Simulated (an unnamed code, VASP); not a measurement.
**Two plane-wave programs on Si4N**

```
Si N
1.0
     3.81552    0.00000    0.00000
    -1.90776    3.30433    0.00000
     0.00000    0.00000   28.98748
Si N
8 2
Cartesian
  1.9078 1.1014 4.0000
  0.0000 2.2029 4.7967
  0.0000 2.2029 7.1565
  1.9078 1.1014 7.9531
  1.9078 1.1014 10.3088
  0.0000 2.2029 11.0937
  0.0000 2.2029 13.5012
  1.9078 1.1014 14.1875
  2.8616 1.6522 17.8875
  2.8616 1.6522 18.9875
```

Alike in both runs: task single point; functional PBE; dispersion D3(BJ); k mesh 9 × 9 × 1; occupations gaussian, width 0.05 eV; no spin polarisation.

|  | VASP | unnamed code |
| --- | --- | --- |
| version | VASP 6.6.1 | unnamed code |
| potentials or method | VASP PAW PBE potentials, release 64 (Si, N_h) | scalar-relativistic, plane waves, PAW |
| plane-wave cutoff (eV) | 1000 | 420 |
| valence electrons in the cell | 42 | 42 |

VASP gave:

* gap on the k mesh at the Fermi level (eV): none
* rms of the force components (eV/Å): 0.191

Question: What did the unnamed code give for the same quantities?

Answer: gap on the k mesh at the Fermi level (eV): none; rms of the force components (eV/Å): 0.179.

Atom by atom the forces differ by 0.020 eV/Å (rms over components). A gap of «none» marks a metal or a gap that the smearing closes.

Run times:

|  | VASP | unnamed code |
| --- | --- | --- |
| wall time | not given | 34 s |
| run on | 1 core | 1 thread |
| processor | Intel Xeon Platinum 8559C (Emerald Rapids) | Arm Neoverse V1 |
| launch command | `mpirun -np 1 vasp_std > vasp.out` | `dft run input.yaml --threads 1 --pin off --max-ram 3072MiB --backend cpu --events-out ev --progress --plain --runs-dir out` |

Each time is that of a single run on a shared host, so it is rough. A time includes anything else that the run computed. The unnamed code was a development build. These times show the scale of the cost.
